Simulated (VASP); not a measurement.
A run of VASP 6.6.1 is set up as follows.

File INCAR:

```
SYSTEM = CdTe
  ALGO = Normal
  EDIFF = 1E-6
  ENCUT = 500
  GGA = PE
  GGA_COMPAT = .False.
  ISIF = 2
  ISMEAR = 0
  LASPH = .True.
  LCHARG = .False.
  LREAL = .False.
  LWAVE = .False.
  NBANDS = 16
  NELM = 120
  PREC = Accurate
  SIGMA = 0.02
```

KPOINTS

```
k-points
0
Gamma
  10 10 10
  0 0 0
```

POSCAR

```
CdTe
1.0
    0.0000000000      3.3094718624      3.3094718624
    3.3094718624      0.0000000000      3.3094718624
    3.3094718624      3.3094718624      0.0000000000
Cd Te
1 1
Direct
    0.0000000000      0.0000000000      0.0000000000
    0.2500000000      0.2500000000      0.2500000000
```

Potentials or basis: VASP PAW PBE potentials, release 64 (Cd, Te).

Launch:

```bash
$ cat potpaw_PBE.64/Cd/POTCAR potpaw_PBE.64/Te/POTCAR > POTCAR
$ mpirun -np 1 vasp_std > vasp.out
```

Task: Predict the band gap on the k mesh.

Result: 0.58 eV.

Task: Predict the pressure.

Result: 0.1 GPa.

Caveat: semilocal functionals underestimate gaps, and a narrow one can read as zero; spin-orbit coupling is left out, which moves the levels of the heavy elements.

Timing: the PBE single point behind this (2 atoms in its input) took 57 s (wall time) on one MPI rank of Intel Xeon (Emerald Rapids). The host was shared, so the time is rough.
